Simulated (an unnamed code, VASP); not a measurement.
**Cu: VASP beside the unnamed code**

Contents of INCAR:

```
PREC = Accurate
ENCUT = 820
EDIFF = 1E-7
ISMEAR = 0
SIGMA = 0.1
LREAL = F
LASPH = T
NELM = 120
ALGO = Normal
ISIF = 3
LWAVE = F
LCHARG = F
GGA = PE
IBRION = 2
NSW = 90
EDIFFG = -0.04
GGA_COMPAT = F
NELMIN = 4
```

File KPOINTS:

```
regular mesh
0
Gamma
  8 8 6
```

Contents of POSCAR:

```
Cu
1.0
    1.1885236452     -3.4602967876      0.0000000000
    1.1885236452      3.4602967876      0.0000000000
   -0.1009342749      0.0000000000      2.8616779043
Cu
2
Direct
    0.8690000000      0.1310000000      0.2500000000
    0.1310000000      0.8690000000      0.7500000000
```

Input for the unnamed code:

```yaml
crystal:
  lattice:
    - [1.1885236452, -3.4602967876, 0.0]
    - [1.1885236452, 3.4602967876, 0.0]
    - [-0.1009342749, 0.0, 2.8616779043]
  atoms:
    - { symbol: Cu, position: [0.869, 0.131, 0.25] }
    - { symbol: Cu, position: [0.131, 0.869, 0.75] }
basis:
  ecutwfc: 420
kpoints:
  mp_grid: { grid: [8, 8, 6] }
hamiltonian:
  xc: pbe
scf:
  occupations: { method: gaussian, width: 0.1 }
  lower_state_search: "off"
output:
  forces: true
  stress: true
  eigenvalues: true
relax:
  adjacent_minimum: "off"
  f_tol: 0.04
  max_steps: 70
  cell: { stress_tol: 0.4 }
```

Alike in both runs: task relaxation of cell and atoms; functional PBE; k mesh 8 × 8 × 6; occupations gaussian, width 0.1 eV; no spin polarisation.

|  | VASP | unnamed code |
| --- | --- | --- |
| version | VASP 6.6.1 | unnamed code |
| potentials or method | VASP PAW PBE potentials, release 64 (Cu_sv_GW) | scalar-relativistic, plane waves, PAW |
| plane-wave cutoff (eV) | 820 | 420 |
| valence electrons in the cell | 38 | 38 |

VASP gave:

- gap on the k mesh at the Fermi level, each at its own relaxed structure (eV): none
- relaxed volume (Å³/atom): 12.34
- relaxed length of the cell vector where the two differ most in proportion (Å): 2.530

Problem. Estimate the unnamed code's values.

Solution. gap on the k mesh at the Fermi level, each at its own relaxed structure (eV): none; relaxed volume (Å³/atom): 12.14; relaxed length of the cell vector where the two differ most in proportion (Å): 2.701.

A gap of «none» marks a metal or a gap that the smearing closes.

The k mesh is coarse, so the values compare programs but aren't converged.
